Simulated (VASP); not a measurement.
# MoSeS in VASP: single point with PBEsol

Aim: the single point of MoSeS with PBEsol.

Program: VASP 6.6.1. These are calculated values, not measurements. Logs are shortened: lines on timing, memory, paths and dates and some standing lists are left out, and cuts for length are marked.

## (1) The cell of the first run

The cell holds a slab with vacuum, 3 atoms: a = 3.241 Å, b = 3.241 Å, c = 26.400 Å, α = 90.00°, β = 90.00°, γ = 120.00°.

## (2) Single point, PBEsol

The input, INCAR:

```
SYSTEM = MoSeS
PREC = Accurate
ENCUT = 400
EDIFF = 1E-6
ISMEAR = 0
SIGMA = 0.04
LREAL = .False.
LASPH = .True.
NELM = 120
ALGO = Normal
ISIF = 2
LWAVE = .False.
LCHARG = .True.
LDIPOL = .True.
IDIPOL = 3
DIPOL = 0.5 0.5 0.356
GGA = PS
LELF = .True.
LVHAR = .True.
LVACPOTAV = .True.
NBANDS = 20
GGA_COMPAT = .False.
NELMDL = -8
```

The input, KPOINTS:

```
Automatic mesh
0
Gamma
  12 12 1
  0 0 0
```

The input, POSCAR:

```
MoSeS
1.0
    3.2407487597      0.0000000000      0.0000000000
   -1.6203743799      2.8065707532      0.0000000000
    0.0000000000      0.0000000000     26.4000000000
S Mo Se
1 1 1
Direct
    0.6666666667      0.3333333333      0.2963096682
    0.3333333333      0.6666666667      0.3535750810
    0.6666666667      0.3333333333      0.4173256915
```

Potentials or basis: VASP PAW PBE potentials, release 64 (S, Mo_sv, Se).

Launch:

```bash
> cat potpaw_PBE.64/S/POTCAR potpaw_PBE.64/Mo_sv/POTCAR potpaw_PBE.64/Se/POTCAR > POTCAR
> mpirun -np 1 vasp_std > vasp.out
```

OUTCAR:

```text
SYSTEM = MoSeS
   PREC = Accurate
   ENCUT = 400
   EDIFF = 1E-6
   ISMEAR = 0
   LREAL = .False.
   LASPH = .True.
   NELM = 120
   ISIF = 2
   GGA = PS
   NELMDL = -8

 ion  position               nearest neighbor table
   1  0.667  0.333  0.296-   2 2.41   2 2.41   2 2.41
   2  0.333  0.667  0.354-   1 2.41   1 2.41   1 2.41   3 2.52   3 2.52   3 2.52
   3  0.667  0.333  0.417-   2 2.52   2 2.52   2 2.52

  LATTYP: Found a hexagonal cell.
 ALAT       =     3.2407487597
 C/A-ratio  =     8.1462655570

  Lattice vectors:

 A1 = (   3.2407487597,   0.0000000000,   0.0000000000)
 A2 = (  -1.6203743799,   2.8065707532,   0.0000000000)
 A3 = (   0.0000000000,   0.0000000000,  26.4000000000)

Analysis of symmetry for initial positions (statically):
=====================================================================
 Subroutine PRICEL returns:
 Original cell was already a primitive cell.

 Routine SETGRP: Setting up the symmetry group for a
 hexagonal supercell.

 Subroutine GETGRP returns: Found  6 space group operations
 (whereof  6 operations were pure point group operations)
 out of a pool of 24 trial point group operations.

The static configuration has the point symmetry C_3v.

Analysis of symmetry for dynamics (positions and initial velocities):
=====================================================================
 Subroutine PRICEL returns:
 Original cell was already a primitive cell.

 Routine SETGRP: Setting up the symmetry group for a
 hexagonal supercell.

 Subroutine GETGRP returns: Found  6 space group operations
 (whereof  6 operations were pure point group operations)
 out of a pool of 24 trial point group operations.

The dynamic configuration has the point symmetry C_3v.

 Subroutine INISYM returns: Found  6 space group operations
 (whereof  6 operations are pure point group operations),
 and found     1 'primitive' translations

----------------------------------------------------------------------------------------

                                     Primitive cell

  volume of cell :     240.1183

  direct lattice vectors                    reciprocal lattice vectors
     3.240748760  0.000000000  0.000000000     0.308570665  0.178153357  0.000000000
    -1.620374380  2.806570753  0.000000000     0.000000000  0.356306713  0.000000000
     0.000000000  0.000000000 26.400000000     0.000000000  0.000000000  0.037878788

  length of vectors
[... 80 lines left out ...]
   EDIFFG = 0.1E-04   stopping-criterion for IOM
   NSW    =      0    number of steps for IOM
   IBRION =     -1    ionic relax: 0-MD 1-quasi-New 2-CG
   NFREE  =      0    steps in history (QN), initial steepest desc. (CG)
   ISIF   =      2    stress and relaxation
   ISYM   =      2    0-nonsym 1-usesym 2-fastsym
   POTIM  = 0.5000    time-step for ionic-motion
   TEBEG  =    0.0;   TEEND  =   0.0 temperature during run
   PSTRESS=    0.0 pullay stress
   NELECT =      26.0000    total number of electrons
   NUPDOWN=      -1.0000    fix difference up-down
   EMIN   =  10.00;   EMAX   =-10.00  energy-range for DOS
   EFERMI =   0.00;   METHOD = LEGACY
   ISMEAR =     0;   SIGMA  =   0.04  broadening in eV -4-tet -1-fermi 0-gaus
   EFERMI_NEDOS =   21; number of points for ismear=-14 and -15
   IALGO  =     38    algorithm
   IMIX   =      4    mixing-type and parameters
     AMIX     =   0.40;   BMIX     =  1.00
     AMIX_MAG =   1.60;   BMIX_MAG =  1.00
  volume/ion in A,a.u.               =      80.04       540.13
  Fermi-wavevector in a.u.,A,eV,Ry     =   0.780293  1.474539  8.283997  0.608857
  Thomas-Fermi vector in A             =   1.883574
   LORBIT       =      0    0 simple, 1 ext, 2 COOP (PROOUT), +10 PAW based schemes
   GGA     = PS    functional components
   LHFCALC =     F    Hartree Fock is set to
   AEXX    =    0.0000 exact exchange contribution
   IVDW    =     0    specifies the selected vdW correction
   LEPSILON=     F    determine dielectric tensor
   LRPA    =     F    only Hartree local field effects (RPA)
 non-spin polarized calculation
 Gauss-broadening in eV      SIGMA  =   0.04
  energy-cutoff  :      400.00
  volume of cell :      240.12
 maximum number of plane-waves:      4403
 NGX is ok and might be reduce to    24
   NGX = 11   NGY = 11   NGZ = 87

 dipolmoment           0.000000      0.000000      0.000018 electrons x Angstroem

 number of electron      26.0000003 magnetization

 dipolmoment           0.000000      0.000000     -0.034908 electrons x Angstroem

 Free energy of the ion-electron system (eV)
  ---------------------------------------------------
  ext. energy  EPLUGINS =         0.00000000
  ---------------------------------------------------
  free energy    TOTEN  =       -22.46939689 eV

  energy without entropy =      -22.46939689  energy(sigma->0) =      -22.46939689

 E-fermi :  -2.4821     XC(G=0):  -2.9668

 val. band max:       -2.8099344041   @ k =   0.0000   0.0000   0.0000
 cond. band min:      -1.3026177271   @ k =   0.3333   0.3333   0.0000
 fundamental gap:      1.5073166770
 Fermi energy:        -2.4821075679

 k-point     1 :       0.0000    0.0000    0.0000
  band No.  band energies     occupation
      1     -63.5512      2.00000
      2     -37.7446      2.00000
      3     -37.5463      2.00000
      4     -37.5463      2.00000
      5     -17.1193      2.00000
      6     -15.7422      2.00000
[... 426 lines left out ...]
     19       4.3480      0.00000
     20       6.5793      0.00000

------------------------ aborting loop because EDIFF is reached ----------------------------------------

  FORCE on cell =-STRESS in cart. coord.  units (eV):
  Direction    XX          YY          ZZ          XY          YZ          ZX
  --------------------------------------------------------------------------------------
  -------------------------------------------------------------------------------------
  Total       -1.0431037     -1.0431037     -0.0072870      0.0000000      0.0000000      0.0000000
  in kB       -6.9600570     -6.9600570     -0.0486223      0.0000000      0.0000000      0.0000000
  external PRESSURE =      -4.6562454 kB  Pullay stress =       0.0000000 kB

 VOLUME and BASIS-vectors are now :
 -----------------------------------------------------------------------------
  energy-cutoff  :      400.00
  volume of cell :      240.12
      direct lattice vectors                 reciprocal lattice vectors
     3.240748760  0.000000000  0.000000000     0.308570665  0.178153357  0.000000000
    -1.620374380  2.806570753  0.000000000     0.000000000  0.356306713  0.000000000
     0.000000000  0.000000000 26.400000000     0.000000000  0.000000000  0.037878788

 POSITION                                       TOTAL-FORCE (eV/Angst)
 -----------------------------------------------------------------------------------
      1.62037      0.93552      7.82258        -0.000000      0.000000     -0.007449
     -0.00000      1.87105      9.33438         0.000000     -0.000000     -0.049475
      1.62037      0.93552     11.01740        -0.000000      0.000000      0.056924
 -----------------------------------------------------------------------------------
    total drift:                                0.000000      0.000000      0.000189

  FREE ENERGIE OF THE ION-ELECTRON SYSTEM (eV)
  ---------------------------------------------------
  free  energy   TOTEN  =       -22.4693968871 eV

  energy  without entropy=      -22.4693968871  energy(sigma->0) =      -22.46939689

 vacuum level on the upper side and lower side of the slab         2.503         3.198
```

OSZICAR:

```text
N       E                     dE             d eps       ncg     rms          rms(c)
DAV:   1     0.127145484589E+03    0.12715E+03   -0.11971E+04  1056   0.812E+02
DAV:   2    -0.132014227501E+02   -0.14035E+03   -0.13719E+03  1052   0.194E+02
DAV:   3    -0.236708953852E+02   -0.10469E+02   -0.10408E+02  1072   0.480E+01
[... 19 lines left out ...]
DAV:  23    -0.224693772472E+02   -0.98734E-05   -0.14200E-07   728   0.157E-03    0.181E-03
DAV:  24    -0.224693922966E+02   -0.15049E-04   -0.54211E-07   700   0.203E-03    0.627E-04
DAV:  25    -0.224693944473E+02   -0.21508E-05   -0.41824E-08   644   0.779E-04    0.523E-04
DAV:  26    -0.224693964517E+02   -0.20044E-05   -0.54459E-08   652   0.628E-04    0.146E-04
DAV:  27    -0.224693968871E+02   -0.43543E-06   -0.76734E-09   572   0.275E-04
   1 F= -.22469397E+02 E0= -.22469397E+02  d E =-.105679E-32
```

stdout:

```text
POSCAR found type information on POSCAR S MoSe
 POSCAR found :  3 types and       3 ions
 scaLAPACK will be used
 -----------------------------------------------------------------------------
|                                                                             |
[... 23 lines left out ...]
|     field-free region was found. Please increase the size of  your cell     |
|     in the dimension of the dipole correction to obtain accurate            |
|     workfunction values.                                                    |
|                                                                             |
 -----------------------------------------------------------------------------
```

Run time: 4 min. Hardware: 1 thread of Intel Xeon 8259CL, shared host; peak memory 0.28 GiB.

What came out:

```yaml
Free_energy: -22.4694 eV
Largest_force: 0.057 eV/Å
Band_gap_on_the_k_mesh: 1.51 eV (least direct gap 1.57 eV)
```

Forces in eV/Å, atoms in the order of the input:
```
S    0.000  0.000 -0.007
Mo   0.000  0.000 -0.049
Se   0.000  0.000  0.057
```

Levels at points of the mesh, in eV from the valence-band top:
```tsv
k point	band 9	band 10	band 11	band 12	band 13	band 14	band 15	band 16	band 17	band 18
(0.00, 0.00, 0.00)	-2.58	-1.89	-1.30	-1.30	0.00	2.82	2.82	3.19	3.19	4.86
(0.50, 0.00, 0.00)	-3.98	-3.08	-1.87	-0.82	-0.67	2.06	2.50	3.70	4.26	5.79
```

Caveat: the PAW data sets were made with another functional, which shifts forces and pressure a little.
